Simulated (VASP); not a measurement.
Wanted: the native input for a VASP 6.6.1 run.

```yaml
Task: relaxation of cell and atoms
Functional: LDA
Potentials_or_basis: VASP PAW LDA potentials, release 64 (Hf_pv, N)
Cutoff: 600 eV
k_mesh: 16 × 16 × 16
Occupations: fermi-dirac, width 0.15 eV
Spin: no spin polarisation
Target_pressure: -1 GPa
Dipole_correction: no
Further_INCAR_settings: ALGO = Normal; EDIFF = 1e-07; IBRION = 2; EDIFFG = -0.001; NSW = 80; ISIF = 3
```

The structure of HfN lies in POSCAR:

```
HfN
1.0
    0.0000000000      2.2343731849      2.2343731849
    2.2343731849      0.0000000000      2.2343731849
    2.2343731849      2.2343731849      0.0000000000
Hf N
1 1
Direct
    0.0000000000      0.0000000000      0.0000000000
    0.5000000000      0.5000000000      0.5000000000
```

One way to write it, as run:

INCAR

```
SYSTEM = HfN
ALGO     = Normal         ! electronic algorithm
EDIFF    = 1E-7           ! SCF threshold, eV
EDIFFG   = -0.001         ! ionic threshold
ENCUT    = 600            ! plane-wave cutoff, eV
GGA_COMPAT= .False.      
IBRION   = 2              ! ionic algorithm
ISIF     = 3              ! what is computed and relaxed
ISMEAR   = -1             ! smearing method
LASPH    = .True.         ! aspherical terms in the spheres
LCHARG   = .False.        ! write CHGCAR
LREAL    = .False.        ! projectors in reciprocal space
LWAVE    = .False.        ! write WAVECAR
NELM     = 120            ! most SCF steps
NELMIN   = 4            
NSW      = 80             ! ionic steps
PREC     = Accurate       ! precision mode
PSTRESS  = -10.0        
SIGMA    = 0.15           ! smearing width, eV
```

KPOINTS

```
k-points
0
Gamma
  16 16 16
  0 0 0
```

Potentials or basis: VASP PAW LDA potentials, release 64 (Hf_pv, N).

Command:

```bash
$ cat potpaw_LDA.64/Hf_pv/POTCAR potpaw_LDA.64/N/POTCAR > POTCAR
$ mpirun -np 1 vasp_std > vasp.out
```

It gave:

```json
{
  "Relaxed volume": "11.15 Å³/atom",
  "Relaxed cell": "a = 3.159 Å, b = 3.159 Å, c = 3.159 Å, α = 60.00°, β = 60.00°, γ = 60.00°",
  "Space group after relaxing (to 0.1 Å)": "Fm-3m (No. 225)",
  "Energy change on relaxing (the run minimises the enthalpy)": "-0.1 meV/atom",
  "Ionic steps": "3",
  "Pressure after relaxing": "-1.0 GPa",
  "Band gap on the k mesh": "zero (an odd number of electrons rules out a gap without spin polarisation)"
}
```

Caveat: the cell is relaxed towards a set pressure, so the run minimises the enthalpy, not the energy; spin-orbit coupling is left out, which moves the levels of the heavy elements; an odd number of electrons without spin polarisation forces a metal; a magnetic or distorted state may lie lower.

Wall time 2.6 min on 1 thread of Intel Xeon 8481C, on a shared host, peak memory 0.18 GiB.
